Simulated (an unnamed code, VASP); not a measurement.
**Two plane-wave programs on Li2O**

INCAR

```
PREC = Accurate
ENCUT = 750
EDIFF = 1E-6
ISMEAR = 0
SIGMA = 0.05
LREAL = False
LASPH = True
NELM = 120
ALGO = Normal
ISIF = 2
LWAVE = False
LCHARG = False
NBANDS = 13
GGA_COMPAT = False
```

Contents of KPOINTS:

```
Automatic mesh
0
Gamma
  10 10 10
```

POSCAR

```
Li2O
1.0
    0.0000000000      2.2842648250      2.2842648250
    2.2842648250      0.0000000000      2.2842648250
    2.2842648250      2.2842648250      0.0000000000
Li O
2 1
Direct
    0.2708301417      0.2291698583      0.2291698583
    0.7708301417      0.7291698583      0.7291698583
   -0.0180712774      0.0180712774      0.0180712774
```

Input for the unnamed code:

```yaml
crystal:
  lattice:
    - [0.0, 2.284264825, 2.284264825]
    - [2.284264825, 0.0, 2.284264825]
    - [2.284264825, 2.284264825, 0.0]
  atoms:
    - { symbol: Li, position: [0.2708301417, 0.2291698583, 0.2291698583] }
    - { symbol: Li, position: [0.7708301417, 0.7291698583, 0.7291698583] }
    - { symbol: O, position: [-0.0180712774, 0.0180712774, 0.0180712774] }
basis:
  ecutwfc: 520.0
kpoints:
  mp_grid: { grid: [10, 10, 10] }
hamiltonian:
  xc: lda
  pseudopotentials: { kind: paw }
scf:
  occupations: { method: gaussian, width: 0.05 }
output:
  forces: true
  stress: true
  eigenvalues: true
```

Change from the starting cell: mode 4 frozen in at -0.094 Å, equal normal strain along x, y and z +0.0167.

Alike in both runs: task single point; functional LDA; k mesh 10 × 10 × 10; occupations gaussian, width 0.05 eV; no spin polarisation.

|  | VASP | unnamed code |
| --- | --- | --- |
| version | VASP 6.6.1 | unnamed code |
| potentials or method | VASP PAW LDA potentials, release 64 (Li_sv, O), cutoff 750 eV | scalar-relativistic, plane waves, PAW |
| valence electrons in the cell | 12 | 12 |

```tsv
	VASP	unnamed code	unnamed code less VASP
gap on the k mesh at the Fermi level (eV)	4.77	4.78	+0.009
least direct gap on the mesh (eV)	5.41	5.40	-0.004
pressure (GPa)	-2.8	-2.5	+0.30
traceless stress, the component that is largest in VASP (GPa)	-0.93	-0.90	+0.026
rms of the force components (eV/Å)	0.377	0.373	-0.0042
```

LDA's correlation is that of Perdew and Zunger in VASP and of Perdew and Wang (1992) in the unnamed code. Atom by atom the forces differ by 0.004 eV/Å (rms over components).

Cost of the runs:

|  | unnamed code | VASP |
| --- | --- | --- |
| wall time | 4.6 s | not given |
| run on | 1 thread | 1 core |
| processor | Arm Neoverse N1 | Intel Xeon 6975P-C |
| launch command | `dft run input.yaml --threads 1 --pin off --max-ram 2048MiB --backend cpu --events-out ev --progress --plain --runs-dir out` | `mpirun -np 1 vasp_std > vasp.out` |

Each time is that of a single run on a shared host, so it is rough. A run may also have computed things that aren't shown. The unnamed code was a development build. These times show the scale of the cost.
